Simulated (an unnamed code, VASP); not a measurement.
## Two plane-wave programs on Ta2SiO3

Contents of INCAR:

```
ALGO     = Normal         # electronic algorithm
EDIFF    = 1E-6           # SCF threshold, eV
EDIFFG   = -0.04          # ionic threshold
ENCUT    = 600            # plane-wave cutoff, eV
GGA      = PE             # functional
IBRION   = 2              # ionic algorithm
ISIF     = 3              # what is computed and relaxed
ISMEAR   = 0              # smearing method
LASPH    = T              # aspherical terms in the spheres
LCHARG   = F              # write CHGCAR
LREAL    = F              # projectors in reciprocal space
LWAVE    = F              # write WAVECAR
NELM     = 60             # most SCF steps
NSW      = 90             # ionic steps
PREC     = Accurate       # precision mode
SIGMA    = 0.1            # smearing width, eV
```

KPOINTS

```
k-points
0
Gamma
  6 6 6
```

Contents of POSCAR:

```
Ta2SiO3
1.0
    5.2636115300      0.0000000000      0.0000000000
   -2.6318057700      4.5584213000      0.0000000000
    0.0000000000      0.0000000000      3.6162871700
Ta Si O
2 1 3
Direct
    0.3333333300      0.6666666700      0.5000000000
    0.6666666700      0.3333333300      0.5000000000
    0.0000000000      0.0000000000      0.0000000000
    0.5000000000      0.0000000000      0.5000000000
    0.0000000000      0.5000000000      0.5000000000
    0.5000000000      0.5000000000      0.5000000000
```

Input for the unnamed code:

```yaml
crystal:
  lattice:
    - [5.26361153, 0.0, 0.0]
    - [-2.63180577, 4.5584213, 0.0]
    - [0.0, 0.0, 3.61628717]
  atoms:
    - { symbol: Ta, position: [0.33333333, 0.66666667, 0.5] }
    - { symbol: Ta, position: [0.66666667, 0.33333333, 0.5] }
    - { symbol: Si, position: [0.0, 0.0, 0.0] }
    - { symbol: O, position: [0.5, 0.0, 0.5] }
    - { symbol: O, position: [0.0, 0.5, 0.5] }
    - { symbol: O, position: [0.5, 0.5, 0.5] }
basis:
  ecutwfc: 420
kpoints:
  mp_grid: { grid: [6, 6, 6] }
hamiltonian:
  xc: pbe
scf:
  occupations: { method: gaussian, width: 0.1 }
  lower_state_search: "off"
output:
  forces: true
  stress: true
  eigenvalues: true
relax:
  adjacent_minimum: "off"
  f_tol: 0.04
  max_steps: 70
  cell: { stress_tol: 0.4 }
```

Alike in both runs: task relaxation of cell and atoms; functional PBE; k mesh 6 × 6 × 6; occupations gaussian, width 0.1 eV; no spin polarisation.

|  | VASP | unnamed code |
| --- | --- | --- |
| version | VASP 6.6.1 | unnamed code |
| potentials or method | VASP PAW PBE potentials, release 64 (Ta_pv, Si, O), cutoff 600 eV | scalar-relativistic, plane waves, PAW |
| valence electrons in the cell | 44 | 48 |

```tsv
	VASP	unnamed code	unnamed code less VASP
gap on the k mesh at the Fermi level, each at its own relaxed structure (eV)	none	none	-
relaxed volume (Å³/atom)	17.57	17.64	+0.079
relaxed cell length with the largest relative difference (Å)	6.578	6.590	+0.0123
```

A gap of «none» marks a metal or a gap that the smearing closes. VASP's potentials hold 44 valence electrons a cell and the unnamed code's 48, so a difference there can come from the potentials and not from the codes.

Neither program's run includes spin-orbit coupling. Noted on VASP's run: the volume moved by over 15 %.

How long it took:

- unnamed code: 43 s of wall time on 1 thread of an AMD EPYC 7R43 (Zen 3), started by `dft run input.yaml --threads 1 --pin off --max-ram 2560MiB --backend cpu --events-out ev --progress --plain --runs-dir out`.

Each time is that of a single run on a shared host, so it is rough. The unnamed code's time covers its whole relaxation, of 13 steps. The unnamed code was a development build. These times show the scale of the cost.
